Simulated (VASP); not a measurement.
# WSe2 (P-3m1) in VASP: single point with PBEsol

Aim: the single point of WSe2 with PBEsol.

All numbers are computed with VASP 6.6.1; they aren't measurements. Logs are shortened: lines on timing, memory, paths and dates and some standing lists are left out, and cuts for length are marked.

## Step 1: The cell of the first run

The structure is trigonal, space group P-3m1 (No. 164). The conventional cell has a = 3.246 Å, b = 3.246 Å, c = 6.838 Å, α = 90.00°, β = 90.00°, γ = 120.00°. W (site symmetry -3m) has 6 Se at 2.54 Å and 6 W at 3.25 Å within 3.4 Å. Within 3.4 Å of Se (site symmetry 3m) lie 3 W at 2.54 Å and 6 Se at 3.25 Å.

## Step 2: Single point, PBEsol, collinear spin (20.80 Å³/atom)

File INCAR:

```
PREC = Accurate
ENCUT = 520
EDIFF = 1E-6
ISMEAR = 0
SIGMA = 0.05
LREAL = F
LASPH = T
NELM = 150
ALGO = Normal
ISIF = 2
LWAVE = F
LCHARG = F
ISPIN = 2
MAGMOM = 0.05 0 0
LORBIT = 11
LMAXMIX = 4
GGA = PS
NBANDS = 24
```

File KPOINTS:

```
Automatic mesh
0
Gamma
  12 12 6
```

File POSCAR:

```
WSe2
1.0
    3.2461318971      0.0000000000      0.0000000000
   -1.6230659486      2.8112326869      0.0000000000
    0.0000000000      0.0000000000      6.8379292143
W Se
1 2
Direct
    0.0000000000      0.0000000000      0.0000000000
    0.3333333333      0.6666666667      0.2511982330
    0.6666666667      0.3333333333      0.7488017670
```

Potentials or basis: VASP PAW PBE potentials, release 64 (W_sv, Se).

Command:

```sh
> cat potpaw_PBE.64/W_sv/POTCAR potpaw_PBE.64/Se/POTCAR > POTCAR
> mpirun -np 1 vasp_std > vasp.out
```

OUTCAR:

```text
PREC = Accurate
   ENCUT = 520
   EDIFF = 1E-6
   ISMEAR = 0
   LREAL = F
   LASPH = T
   NELM = 150
   ISIF = 2
   ISPIN = 2
   LORBIT = 11
   GGA = PS

 ion  position               nearest neighbor table
   1  0.000  0.000  0.000-   2 2.54   3 2.54   3 2.54   2 2.54   3 2.54   2 2.54
   2  0.333  0.667  0.251-   1 2.54   1 2.54   1 2.54
   3  0.667  0.333  0.749-   1 2.54   1 2.54   1 2.54

  LATTYP: Found a hexagonal cell.
 ALAT       =     3.2461318971
 C/A-ratio  =     2.1064853281

  Lattice vectors:

 A1 = (   3.2461318971,   0.0000000000,   0.0000000000)
 A2 = (  -1.6230659486,   2.8112326869,   0.0000000000)
 A3 = (   0.0000000000,   0.0000000000,   6.8379292143)

Analysis of symmetry for initial positions (statically):
=====================================================================
 Subroutine PRICEL returns:
 Original cell was already a primitive cell.

 Routine SETGRP: Setting up the symmetry group for a
 hexagonal supercell.

 Subroutine GETGRP returns: Found 12 space group operations
 (whereof 12 operations were pure point group operations)
 out of a pool of 24 trial point group operations.

The static configuration has the point symmetry D_3d.

Analysis of symmetry for dynamics (positions and initial velocities):
=====================================================================
 Subroutine PRICEL returns:
 Original cell was already a primitive cell.

 Routine SETGRP: Setting up the symmetry group for a
 hexagonal supercell.

 Subroutine GETGRP returns: Found 12 space group operations
 (whereof 12 operations were pure point group operations)
 out of a pool of 24 trial point group operations.

The dynamic configuration has the point symmetry D_3d.

Analysis of structural, dynamic, and magnetic symmetry:
=====================================================================
 Subroutine PRICEL returns:
 Original cell was already a primitive cell.

 Routine SETGRP: Setting up the symmetry group for a
 hexagonal supercell.

 Subroutine GETGRP returns: Found 12 space group operations
 (whereof 12 operations were pure point group operations)
 out of a pool of 24 trial point group operations.

The overall configuration has the point symmetry D_3d.

 Subroutine INISYM returns: Found 12 space group operations
 (whereof 12 operations are pure point group operations),
 and found     1 'primitive' translations

----------------------------------------------------------------------------------------

                                     Primitive cell

  volume of cell :      62.4004

  direct lattice vectors                    reciprocal lattice vectors
     3.246131897  0.000000000  0.000000000     0.308058955  0.177857921  0.000000000
    -1.623065949  2.811232687  0.000000000     0.000000000  0.355715841  0.000000000
     0.000000000  0.000000000  6.837929214     0.000000000  0.000000000  0.146243105

  length of vectors
     3.246131897  3.246131897  6.837929214     0.355715841  0.355715841  0.146243105

  position of ions in fractional coordinates (direct lattice)
     0.000000000  0.000000000  0.000000000
     0.333333333  0.666666667  0.251198233
     0.666666667  0.333333333  0.748801767

  ion indices of the primitive-cell ions
   primitive index   ion index
                 1           1
                 2           2
                 3           3

----------------------------------------------------------------------------------------

 KPOINTS: Automatic mesh

Automatic generation of k-mesh.
 Grid dimensions read from file:
 generate k-points for:   12   12    6

 Generating k-lattice:

  Cartesian coordinates                     Fractional coordinates (reciprocal lattice)
     0.025671580  0.014821493  0.000000000     0.083333333  0.000000000  0.000000000
     0.000000000  0.029642987  0.000000000     0.000000000  0.083333333  0.000000000
     0.000000000  0.000000000  0.024373851     0.000000000  0.000000000  0.166666667

  Length of vectors
     0.029642987  0.029642987  0.024373851

  Shift w.r.t. Gamma in fractional coordinates (k-lattice)
     0.000000000  0.000000000  0.000000000

 Subroutine IBZKPT returns following result:
 ===========================================

 Found    100 irreducible k-points:

 Following reciprocal coordinates:
            Coordinates               Weight
  0.000000  0.000000  0.000000      1.000000
  0.083333 -0.000000  0.000000      6.000000
  0.166667 -0.000000  0.000000      6.000000
  0.250000 -0.000000  0.000000      6.000000
  0.333333 -0.000000  0.000000      6.000000
  0.416667 -0.000000  0.000000      6.000000
[... 16 lines left out ...]
  0.166667 -0.000000  0.166667      6.000000
  0.000000  0.166667  0.166667      6.000000
 [... further k-points ...]
   k-points           NKPTS =    100   k-points in BZ     NKDIM =    100   number of bands    NBANDS=     24
   number of dos      NEDOS =    301   number of ions     NIONS =      3
   total plane-waves  NPLWV =  31104
   dimension x,y,z NGX =    24 NGY =   24 NGZ =   54
   dimension x,y,z NGXF=    48 NGYF=   48 NGZF=  108
   ions per type =               1   2
   NGX,Y,Z   is equivalent  to a cutoff of  12.29, 12.29, 13.13 a.u.
   NGXF,Y,Z  is equivalent  to a cutoff of  24.58, 24.58, 26.26 a.u.
 SYSTEM =  unknown system
   PREC   = accura    normal or accurate (medium, high low for compatibility)
   ISTART =      0    job   : 0-new  1-cont  2-samecut
   ICHARG =      2    charge: 1-file 2-atom 10-const
   ISPIN  =      2    spin polarized calculation?
   LNONCOLLINEAR =      F non collinear calculations
   LSORBIT =      F    spin-orbit coupling
   LASPH  =      T    aspherical Exc in radial PAW
   ENCUT  =  520.0 eV  38.22 Ry    6.18 a.u.   6.04  6.04 12.71*2*pi/ulx,y,z
   NELM   =    150;   NELMIN=  2; NELMDL= -5     # of ELM steps
   EDIFF  = 0.1E-05   stopping-criterion for ELM
   LREAL  =      F    real-space projection
   EDIFFG = 0.1E-04   stopping-criterion for IOM
   NSW    =      0    number of steps for IOM
   IBRION =     -1    ionic relax: 0-MD 1-quasi-New 2-CG
   NFREE  =      0    steps in history (QN), initial steepest desc. (CG)
   ISIF   =      2    stress and relaxation
   ISYM   =      2    0-nonsym 1-usesym 2-fastsym
   POTIM  = 0.5000    time-step for ionic-motion
   TEBEG  =    0.0;   TEEND  =   0.0 temperature during run
   PSTRESS=    0.0 pullay stress
   NELECT =      26.0000    total number of electrons
   NUPDOWN=      -1.0000    fix difference up-down
   EMIN   =  10.00;   EMAX   =-10.00  energy-range for DOS
   EFERMI =   0.00;   METHOD = LEGACY
   ISMEAR =     0;   SIGMA  =   0.05  broadening in eV -4-tet -1-fermi 0-gaus
   EFERMI_NEDOS =   21; number of points for ismear=-14 and -15
   IALGO  =     38    algorithm
   IMIX   =      4    mixing-type and parameters
     AMIX     =   0.40;   BMIX     =  1.00
     AMIX_MAG =   1.60;   BMIX_MAG =  1.00
  volume/ion in A,a.u.               =      20.80       140.37
  Fermi-wavevector in a.u.,A,eV,Ry     =   1.222747  2.310658 20.342224  1.495111
  Thomas-Fermi vector in A             =   2.357883
   LORBIT       =     11    0 simple, 1 ext, 2 COOP (PROOUT), +10 PAW based schemes
   GGA     = PS    functional components
   LHFCALC =     F    Hartree Fock is set to
   AEXX    =    0.0000 exact exchange contribution
   IVDW    =     0    specifies the selected vdW correction
   LEPSILON=     F    determine dielectric tensor
   LRPA    =     F    only Hartree local field effects (RPA)
 spin polarized calculation
 Gauss-broadening in eV      SIGMA  =   0.05
  energy-cutoff  :      520.00
  volume of cell :       62.40
 maximum number of plane-waves:      1722
   NGX = 13   NGY = 13   NGZ = 25

 number of electron      26.0000000 magnetization      -0.0000299

 number of electron      26.0000000 magnetization       0.0000032

 Free energy of the ion-electron system (eV)
  ---------------------------------------------------
  ext. energy  EPLUGINS =         0.00000000
  ---------------------------------------------------
  free energy    TOTEN  =       -22.50813904 eV

  energy without entropy =      -22.50659262  energy(sigma->0) =      -22.50736583

 E-fermi :   6.3536     XC(G=0): -10.7262

 val. band max:        6.3372253307   @ k =   0.2500   0.2500   0.5000
 cond. band min:       6.3636792863   @ k =   0.1667   0.1667   0.3333
 fundamental gap:      0.0264539555
 Fermi energy:         6.3535916832

 spin component 1

 k-point     1 :       0.0000    0.0000    0.0000
  band No.  band energies     occupation
      1     -68.4094      1.00000
      2     -32.6136      1.00000
      3     -32.5443      1.00000
      4     -32.5443      1.00000
      5      -9.3990      1.00000
      6      -8.0763      1.00000
[... 16 lines left out ...]
     23      17.7077      0.00000
     24      18.2949      0.00000
[... 598 lines left out ...]
      2     -32.6119      1.00000
      3     -32.6007      1.00000
      4     -32.5602      1.00000
      5      -8.9248      1.00000
      6      -7.9269      1.00000
[... 16 lines left out ...]
     23      17.4437      0.00000
     24      17.5994      0.00000

 [... further k-points ...]

 spin component 2

 k-point     1 :       0.0000    0.0000    0.0000
  band No.  band energies     occupation
      1     -68.4094      1.00000
      2     -32.6136      1.00000
      3     -32.5443      1.00000
      4     -32.5443      1.00000
      5      -9.3990      1.00000
      6      -8.0763      1.00000
[... 16 lines left out ...]
     23      17.7077      0.00000
     24      18.2949      0.00000
[... 598 lines left out ...]
      2     -32.6119      1.00000
      3     -32.6007      1.00000
      4     -32.5602      1.00000
      5      -8.9248      1.00000
      6      -7.9269      1.00000
[... 16 lines left out ...]
     23      17.4437      0.00000
     24      17.5994      0.00000

 [... further k-points ...]

------------------------ aborting loop because EDIFF is reached ----------------------------------------

  FORCE on cell =-STRESS in cart. coord.  units (eV):
  Direction    XX          YY          ZZ          XY          YZ          ZX
  --------------------------------------------------------------------------------------
  -------------------------------------------------------------------------------------
  Total       -0.0289926     -0.0289926      0.0347078      0.0000000      0.0000000     -0.0000000
  in kB       -0.7444064     -0.7444064      0.8911487      0.0000000      0.0000000     -0.0000000
  external PRESSURE =      -0.1992214 kB  Pullay stress =       0.0000000 kB

 VOLUME and BASIS-vectors are now :
 -----------------------------------------------------------------------------
  energy-cutoff  :      520.00
  volume of cell :       62.40
      direct lattice vectors                 reciprocal lattice vectors
     3.246131897  0.000000000  0.000000000     0.308058955  0.177857921  0.000000000
    -1.623065949  2.811232687  0.000000000     0.000000000  0.355715841  0.000000000
     0.000000000  0.000000000  6.837929214     0.000000000  0.000000000  0.146243105

 POSITION                                       TOTAL-FORCE (eV/Angst)
 -----------------------------------------------------------------------------------
      0.00000      0.00000      0.00000        -0.000000      0.000000      0.000000
     -0.00000      1.87416      1.71768        -0.000000      0.000000      0.056926
      1.62307      0.93708      5.12025         0.000000      0.000000     -0.056926
 -----------------------------------------------------------------------------------
    total drift:                                0.000000      0.000000     -0.000000

  FREE ENERGIE OF THE ION-ELECTRON SYSTEM (eV)
  ---------------------------------------------------
  free  energy   TOTEN  =       -22.5081390374 eV

  energy  without entropy=      -22.5065926238  energy(sigma->0) =      -22.50736583

 total charge

# of ion       s       p       d       tot
------------------------------------------
    1        2.312   6.277   3.395  11.984
    2        1.481   2.314   0.074   3.870
    3        1.481   2.314   0.074   3.870
--------------------------------------------------
tot          5.275  10.906   3.544  19.725

 magnetization (x)

# of ion       s       p       d       tot
------------------------------------------
    1        0.000   0.000   0.000   0.000
    2        0.000  -0.000   0.000  -0.000
    3        0.000  -0.000   0.000  -0.000
--------------------------------------------------
tot          0.000  -0.000   0.000   0.000
```

Run time: 2.5 min. Hardware: 1 thread of Intel Xeon 8481C, shared host; peak memory 0.36 GiB.

What came out:

| Property | Result |
| --- | --- |
| Free energy | -22.5081 eV |
| Pressure | 0.0 GPa |
| Largest force | 0.057 eV/Å |
| Band gap on the k mesh | zero (filled and empty bands overlap) |
| Net moment | 0.00 μB per cell |
| Valence electrons inside the program's atomic spheres | W 11.98; Se 3.87 |

Forces in eV/Å, atoms in the order of the input:
```
W    0.000  0.000  0.000
Se   0.000  0.000  0.057
Se   0.000  0.000 -0.057
```

Stress tensor (GPa, compression positive):
```
-0.07  0.00  0.00
 0.00 -0.07  0.00
 0.00  0.00  0.09
```

Levels at points of the mesh, in eV from the Fermi level:
Spin up:
```tsv
k point	band 10	band 11	band 12	band 13	band 14	band 15	band 16	band 17
(0.00, 0.00, 0.00)	-2.39	-1.87	-0.65	-0.65	0.40	0.40	3.48	3.48
(0.50, 0.00, 0.00)	-3.69	-3.52	-2.23	-1.48	1.66	1.76	3.19	3.78
(0.00, 0.00, 0.50)	-3.34	-0.82	-0.66	-0.66	0.33	0.33	3.63	3.63
(0.50, 0.00, 0.50)	-3.74	-2.74	-2.60	-1.32	1.66	2.08	3.42	3.48
```
Spin down:
```csv
k point,band 9,band 10,band 11,band 12,band 13,band 14,band 15,band 16,band 17,band 18
"(0.00, 0.00, 0.00)",-3.35,-2.39,-1.87,-0.65,-0.65,0.40,0.40,3.48,3.48,4.48
"(0.50, 0.00, 0.00)",-5.01,-3.69,-3.52,-2.23,-1.48,1.66,1.76,3.19,3.78,4.68
"(0.00, 0.00, 0.50)",-3.34,-3.34,-0.82,-0.66,-0.66,0.33,0.33,3.63,3.63,5.91
"(0.50, 0.00, 0.50)",-5.06,-3.74,-2.74,-2.60,-1.32,1.66,2.08,3.42,3.48,4.00
```

Caveat: the PAW data sets were made with another functional, which shifts forces and pressure a little; spin-orbit coupling is left out, which moves the levels of the heavy elements; this functional lacks dispersion, which binds layers or chains, so the pressure and a relaxed spacing across them are unreliable.

The gap in the log of VASP goes by the Fermi energy; the results here count the filled bands.